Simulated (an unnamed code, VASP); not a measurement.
BN in VASP and in the unnamed code

POSCAR

```
BN
1.0
   -2.5439665234      0.0000000000      0.0000000000
   -1.2719832617     -2.2031396357      0.0000000000
   -2.2258435097     -1.2850913495     12.6232348039
B N
6 6
Direct
    0.6302591045      0.6302591045      0.0624165303
    0.4358257712      0.4358257712      0.3957498636
    0.2413924379      0.2413924379      0.7290831970
   -0.1891575621     -0.1891575621      0.8957498636
    0.1997091045      0.1997091045      0.2290831970
    0.0052757712      0.0052757712      0.5624165303
    0.1197936721      0.1197936721      0.9375501364
    0.5086603388      0.5086603388      0.2708834697
    0.3142270055      0.3142270055      0.6042168030
   -0.1163229945     -0.1163229945      0.7708834697
    0.2725436721      0.2725436721      0.1042168030
    0.0781103388      0.0781103388      0.4375501364
```

File INCAR.step1:

```
SYSTEM = BN
ALGO = Normal
EDIFF = 1E-4
ENCUT = 520
GGA = PE
ISMEAR = 0
LASPH = .TRUE.
LCHARG = .FALSE.
LREAL = .FALSE.
LWAVE = .TRUE.
NBANDS = 36
NELM = 100
PREC = Accurate
SIGMA = 0.05
```

Contents of INCAR.step2:

```
SYSTEM = BN
ALGO = Normal
EDIFF = 1E-6
ENCUT = 520
ISIF = 2
ISMEAR = 0
ISTART = 1
LASPH = .TRUE.
LCHARG = .FALSE.
LMIXTAU = .TRUE.
LREAL = .FALSE.
LWAVE = .FALSE.
METAGGA = R2SCAN
NBANDS = 36
NELM = 100
PREC = Accurate
SIGMA = 0.05
```

Contents of KPOINTS:

```
k-points
0
G
  10 10 2
  0 0 0
```

Input for the unnamed code:

```yaml
crystal:
  lattice:
    - [-2.5439665234, 0.0, 0.0]
    - [-1.2719832617, -2.2031396357, 0.0]
    - [-2.2258435097, -1.2850913495, 12.6232348039]
  atoms:
    - { symbol: B, position: [0.6302591045, 0.6302591045, 0.0624165303] }
    - { symbol: B, position: [0.4358257712, 0.4358257712, 0.3957498636] }
    - { symbol: B, position: [0.2413924379, 0.2413924379, 0.729083197] }
    - { symbol: B, position: [-0.1891575621, -0.1891575621, 0.8957498636] }
    - { symbol: B, position: [0.1997091045, 0.1997091045, 0.229083197] }
    - { symbol: B, position: [0.0052757712, 0.0052757712, 0.5624165303] }
    - { symbol: "N", position: [0.1197936721, 0.1197936721, 0.9375501364] }
    - { symbol: "N", position: [0.5086603388, 0.5086603388, 0.2708834697] }
    - { symbol: "N", position: [0.3142270055, 0.3142270055, 0.604216803] }
    - { symbol: "N", position: [-0.1163229945, -0.1163229945, 0.7708834697] }
    - { symbol: "N", position: [0.2725436721, 0.2725436721, 0.104216803] }
    - { symbol: "N", position: [0.0781103388, 0.0781103388, 0.4375501364] }
basis:
  ecutwfc: 500
kpoints:
  mp_grid: { grid: [10, 10, 2] }
hamiltonian:
  xc: r2scan
scf:
  occupations: { method: gaussian, width: 0.05 }
output:
  forces: true
  stress: true
  eigenvalues: true
```

Alike in both runs: task single point; functional r2SCAN; k mesh 10 × 10 × 2; occupations gaussian, width 0.05 eV; no spin polarisation.

|  | VASP | unnamed code |
| --- | --- | --- |
| version | VASP 6.6.1 | unnamed code |
| potentials or method | VASP PAW PBE potentials, release 64 (B, N) | scalar-relativistic, plane waves, PAW |
| plane-wave cutoff (eV) | 520 | 500 |
| valence electrons in the cell | 48 | 48 |

The unnamed code gave:

| Property | Result |
| --- | --- |
| gap on the k mesh at the Fermi level (eV) | 3.21 |
| least direct gap on the mesh (eV) | 4.46 |
| pressure (GPa) | 0.2 |
| traceless stress, the component that is largest in VASP (GPa) | 9.14 |
| rms of the force components (eV/Å) | 0.424 |

Q: What did VASP give for the same quantities?

A: gap on the k mesh at the Fermi level (eV): 3.21; least direct gap on the mesh (eV): 4.46; pressure (GPa): 1.3; traceless stress, the component that is largest in VASP (GPa): 9.07; rms of the force components (eV/Å): 0.419.

VASP's potentials were made for PBE, not for r2SCAN. Atom by atom the forces differ by 0.006 eV/Å (rms over components). The functional is the same, so the differences come from potentials, cutoffs and numerics.

Run times:

- unnamed code: 7.1 s of wall time on 2 threads of an Intel Xeon 6975P-C (Granite Rapids), started by `dft run input.yaml --threads 2 --pin off --max-ram 5120MiB --backend cpu --events-out ev --progress --plain --runs-dir out`.

Each run was timed once on a host shared with other jobs, which can slow it. A run may also have computed things that aren't shown. The unnamed code was a development build.
